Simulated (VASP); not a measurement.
# ZnF2 (Pnnm) in VASP: notebook

Runs on ZnF2. Level: PBEsol. Tasks: single point.

All numbers are computed with VASP 6.6.1; they aren't measurements. Logs are shortened: lines on timing, memory, paths and dates and some standing lists are left out, and cuts for length are marked.

## Step 1: The cell of the first run

The structure is orthorhombic, space group Pnnm (No. 58). The conventional cell has a = 4.544 Å, b = 4.689 Å, c = 3.099 Å, α = 90.00°, β = 90.00°, γ = 90.00°. Within 2.6 Å of Zn (site symmetry 2/m) lie 6 F at 1.99 to 2.02 Å. Within 2.6 Å of F (site symmetry m) lie 3 Zn at 1.99 to 2.02 Å and 1 F at 2.59 Å.

## Step 2: Single point, PBEsol

The input, INCAR:

```
PREC = Accurate ; ENCUT = 520
EDIFF = 1E-6 ; ISMEAR = 0
SIGMA = 0.01 ; LREAL = False
LASPH = True ; NELM = 100
ALGO = Normal ; ISIF = 2
LWAVE = False ; LCHARG = False
GGA = PS ; NBANDS = 35
```

The input, KPOINTS:

```
regular mesh
0
Gamma
  6 6 8
```

The input, POSCAR:

```
ZnF2
1.0
    4.5441703671      0.0000000000      0.0000000000
    0.0000000000      4.6890090688      0.0000000000
    0.0000000000      0.0000000000      3.0991122769
Zn F
2 4
Direct
    0.0000000000      0.0000000000      0.0000000000
    0.5000000000      0.5000000000      0.5000000000
    0.2769616372      0.3281040682      0.0000000000
    0.2230383628      0.8281040682      0.5000000000
    0.7230383628      0.6718959318      0.0000000000
    0.7769616372      0.1718959318      0.5000000000
```

Potentials or basis: VASP PAW PBE potentials, release 64 (Zn, F).

The run is started by

```
$ cat potpaw_PBE.64/Zn/POTCAR potpaw_PBE.64/F/POTCAR > POTCAR
$ mpirun -np 1 vasp_std > vasp.out
```

OUTCAR:

```text
PREC = Accurate
   ENCUT = 520
   EDIFF = 1E-6
   ISMEAR = 0
   LREAL = False
   LASPH = True
   NELM = 100
   ISIF = 2
   GGA = PS

 ion  position               nearest neighbor table
   1  0.000  0.000  0.000-   3 1.99   5 1.99   4 2.02   6 2.02   4 2.02   6 2.02
   2  0.500  0.500  0.500-   4 1.99   6 1.99   5 2.02   3 2.02   3 2.02   5 2.02
   3  0.277  0.328  0.000-   1 1.99   2 2.02   2 2.02
   4  0.223  0.828  0.500-   2 1.99   1 2.02   1 2.02
   5  0.723  0.672  0.000-   1 1.99   2 2.02   2 2.02
   6  0.777  0.172  0.500-   2 1.99   1 2.02   1 2.02

  LATTYP: Found a simple orthorhombic cell.
 ALAT       =     3.0991122769
 B/A-ratio  =     1.4662812964
 C/A-ratio  =     1.5130168415

  Lattice vectors:

 A1 = (   0.0000000000,   0.0000000000,   3.0991122769)
 A2 = (   4.5441703671,   0.0000000000,   0.0000000000)
 A3 = (   0.0000000000,   4.6890090688,   0.0000000000)

Analysis of symmetry for initial positions (statically):
=====================================================================
 Subroutine PRICEL returns:
 Original cell was already a primitive cell.

 Routine SETGRP: Setting up the symmetry group for a
 simple orthorhombic supercell.

 Subroutine GETGRP returns: Found  8 space group operations
 (whereof  4 operations were pure point group operations)
 out of a pool of  8 trial point group operations.

The static configuration has the point symmetry C_2h.
 The point group associated with its full space group is D_2h.

Analysis of symmetry for dynamics (positions and initial velocities):
=====================================================================
 Subroutine PRICEL returns:
 Original cell was already a primitive cell.

 Routine SETGRP: Setting up the symmetry group for a
 simple orthorhombic supercell.

 Subroutine GETGRP returns: Found  8 space group operations
 (whereof  4 operations were pure point group operations)
 out of a pool of  8 trial point group operations.

The dynamic configuration has the point symmetry C_2h.
 The point group associated with its full space group is D_2h.

 Subroutine INISYM returns: Found  8 space group operations
 (whereof  4 operations are pure point group operations),
 and found     1 'primitive' translations

----------------------------------------------------------------------------------------

                                     Primitive cell

  volume of cell :      66.0348

[... 99 lines left out ...]
   NSW    =      0    number of steps for IOM
   IBRION =     -1    ionic relax: 0-MD 1-quasi-New 2-CG
   NFREE  =      0    steps in history (QN), initial steepest desc. (CG)
   ISIF   =      2    stress and relaxation
   ISYM   =      2    0-nonsym 1-usesym 2-fastsym
   POTIM  = 0.5000    time-step for ionic-motion
   TEBEG  =    0.0;   TEEND  =   0.0 temperature during run
   PSTRESS=    0.0 pullay stress
   NELECT =      52.0000    total number of electrons
   NUPDOWN=      -1.0000    fix difference up-down
   EMIN   =  10.00;   EMAX   =-10.00  energy-range for DOS
   EFERMI =   0.00;   METHOD = LEGACY
   ISMEAR =     0;   SIGMA  =   0.01  broadening in eV -4-tet -1-fermi 0-gaus
   EFERMI_NEDOS =   21; number of points for ismear=-14 and -15
   IALGO  =     38    algorithm
   IMIX   =      4    mixing-type and parameters
     AMIX     =   0.40;   BMIX     =  1.00
     AMIX_MAG =   1.60;   BMIX_MAG =  1.00
  volume/ion in A,a.u.               =      11.01        74.27
  Fermi-wavevector in a.u.,A,eV,Ry     =   1.511767  2.856826 31.095304  2.285440
  Thomas-Fermi vector in A             =   2.621781
   LORBIT       =      0    0 simple, 1 ext, 2 COOP (PROOUT), +10 PAW based schemes
   GGA     = PS    functional components
   LHFCALC =     F    Hartree Fock is set to
   AEXX    =    0.0000 exact exchange contribution
   IVDW    =     0    specifies the selected vdW correction
   LEPSILON=     F    determine dielectric tensor
   LRPA    =     F    only Hartree local field effects (RPA)
 non-spin polarized calculation
 Gauss-broadening in eV      SIGMA  =   0.01
  energy-cutoff  :      520.00
  volume of cell :       66.03
 maximum number of plane-waves:      1808
 NGX is ok and might be reduce to    36
   NGX = 17   NGY = 17   NGZ = 11

 number of electron      52.0000002 magnetization

 Free energy of the ion-electron system (eV)
  ---------------------------------------------------
  ext. energy  EPLUGINS =         0.00000000
  ---------------------------------------------------
  free energy    TOTEN  =       -24.62868820 eV

  energy without entropy =      -24.62868820  energy(sigma->0) =      -24.62868820

 E-fermi :  -0.6685     XC(G=0): -10.8426

 val. band max:       -0.7252167183   @ k =   0.0000   0.0000   0.0000
 cond. band min:       2.6748063315   @ k =   0.0000   0.0000   0.0000
 fundamental gap:      3.4000230498
 Fermi energy:        -0.6685179635

 k-point     1 :       0.0000    0.0000    0.0000
  band No.  band energies     occupation
      1     -22.9194      2.00000
      2     -22.0323      2.00000
      3     -22.0015      2.00000
      4     -21.9998      2.00000
      5      -7.4247      2.00000
      6      -6.4363      2.00000
[... 901 lines left out ...]
     34      14.6800      0.00000
     35      15.7392      0.00000

 [... further k-points ...]

------------------------ aborting loop because EDIFF is reached ----------------------------------------

  FORCE on cell =-STRESS in cart. coord.  units (eV):
  Direction    XX          YY          ZZ          XY          YZ          ZX
  --------------------------------------------------------------------------------------
  -------------------------------------------------------------------------------------
  Total        2.5223518      2.5516755      2.6646327     -0.0000000      0.0000000      0.0000000
  in kB       61.1988490     61.9103193     64.6509544     -0.0000000      0.0000000      0.0000000
  external PRESSURE =      62.5867076 kB  Pullay stress =       0.0000000 kB

 VOLUME and BASIS-vectors are now :
 -----------------------------------------------------------------------------
  energy-cutoff  :      520.00
  volume of cell :       66.03
      direct lattice vectors                 reciprocal lattice vectors
     4.544170367  0.000000000  0.000000000     0.220062172  0.000000000  0.000000000
     0.000000000  4.689009069  0.000000000     0.000000000  0.213264676  0.000000000
     0.000000000  0.000000000  3.099112277     0.000000000  0.000000000  0.322673047

 POSITION                                       TOTAL-FORCE (eV/Angst)
 -----------------------------------------------------------------------------------
      0.00000      0.00000      0.00000        -0.000000      0.000000      0.000000
      2.27209      2.34450      1.54956        -0.000000      0.000000      0.000000
      1.25856      1.53848      0.00000        -0.015067      0.002149      0.000000
      1.01352      3.88299      1.54956         0.015067      0.002149     -0.000000
      3.28561      3.15053      0.00000         0.015067     -0.002149     -0.000000
      3.53065      0.80602      1.54956        -0.015067     -0.002149      0.000000
 -----------------------------------------------------------------------------------
    total drift:                                0.000000      0.000000      0.000000

  FREE ENERGIE OF THE ION-ELECTRON SYSTEM (eV)
  ---------------------------------------------------
  free  energy   TOTEN  =       -24.6286882032 eV

  energy  without entropy=      -24.6286882032  energy(sigma->0) =      -24.62868820
```

It took 91 s on 1 thread of Intel Xeon Platinum 8488C (Sapphire Rapids), shared host; peak memory 0.26 GiB.

What came out:

| Property | Result |
| --- | --- |
| Free energy | -24.6287 eV |
| Pressure | 6.3 GPa |
| Largest force | 0.015 eV/Å |
| Band gap on the k mesh | 3.40 eV, direct |

Forces in eV/Å, atoms in the order of the input:
```
Zn   0.000  0.000  0.000
Zn   0.000  0.000  0.000
F   -0.015  0.002  0.000
F    0.015  0.002  0.000
F    0.015 -0.002  0.000
F   -0.015 -0.002  0.000
```

Levels at points of the mesh, in eV from the valence-band top:
```tsv
k point	band 24	band 25	band 26	band 27	band 28	band 29
(0.00, 0.00, 0.00)	-0.41	-0.41	0.00	3.40	9.39	9.40
(0.50, 0.00, 0.00)	-0.66	-0.52	-0.52	6.10	6.10	9.97
(0.00, 0.50, 0.00)	-0.74	-0.50	-0.50	6.10	6.10	10.96
(0.50, 0.50, 0.00)	-1.22	-0.44	-0.44	7.13	7.13	9.04
(0.00, 0.00, 0.50)	-1.30	-1.24	-1.24	8.32	8.32	11.90
(0.50, 0.00, 0.50)	-1.56	-0.11	-0.11	8.85	8.85	10.38
(0.00, 0.50, 0.50)	-1.32	-0.09	-0.09	8.92	8.92	10.10
(0.50, 0.50, 0.50)	-1.32	-0.81	-0.81	8.17	8.17	11.35
```

Caveat: the PAW data sets were made with another functional, which shifts forces and pressure a little.

## Step 3: Single point, PBEsol

The input, INCAR:

```
ALGO = Normal
EDIFF = 1E-6
ENCUT = 520
GGA = PS
ISIF = 2
ISMEAR = 0
LASPH = T
LCHARG = T
LELF = T
LREAL = F
LVHAR = T
LWAVE = F
NBANDS = 35
NELM = 100
PREC = Accurate
SIGMA = 0.02
```

The input, KPOINTS:

```
k-points
0
Gamma
  6 6 8
```

POSCAR is that of step 2.

Potentials or basis: VASP PAW PBE potentials, release 64 (Zn, F).

The run is started by

```
$ cat potpaw_PBE.64/Zn/POTCAR potpaw_PBE.64/F/POTCAR > POTCAR
$ mpirun -np 1 vasp_std > vasp.out
```

Run time: 86 s. Hardware: 1 thread of Intel Xeon Platinum 8488C (Sapphire Rapids), shared host; peak memory 0.26 GiB.

It converged, with:

```
Free energy            : -24.6287 eV
Pressure               : 6.3 GPa
Largest force          : 0.015 eV/Å
Band gap on the k mesh : 3.40 eV, direct
```

Forces in eV/Å, atoms in the order of the input:
```
Zn   0.000  0.000  0.000
Zn   0.000  0.000  0.000
F   -0.015  0.002  0.000
F    0.015  0.002  0.000
F    0.015 -0.002  0.000
F   -0.015 -0.002  0.000
```

Stress tensor (GPa, compression positive):
```
6.12 0.00 0.00
0.00 6.19 0.00
0.00 0.00 6.47
```

Levels at points of the mesh, in eV from the valence-band top:
```
           k point  band 24  band 25  band 26  band 27  band 28  band 29
(0.00, 0.00, 0.00)    -0.41    -0.41     0.00     3.40     9.39     9.40
(0.50, 0.00, 0.00)    -0.66    -0.52    -0.52     6.10     6.10     9.97
(0.00, 0.50, 0.00)    -0.74    -0.50    -0.50     6.10     6.10    10.96
(0.50, 0.50, 0.00)    -1.22    -0.44    -0.44     7.13     7.13     9.04
(0.00, 0.00, 0.50)    -1.30    -1.24    -1.24     8.32     8.32    11.90
(0.50, 0.00, 0.50)    -1.56    -0.11    -0.11     8.85     8.85    10.38
(0.00, 0.50, 0.50)    -1.32    -0.09    -0.09     8.92     8.92    10.10
(0.50, 0.50, 0.50)    -1.32    -0.81    -0.81     8.17     8.17    11.35
```

Caveat: the PAW data sets were made with another functional, which shifts forces and pressure a little.
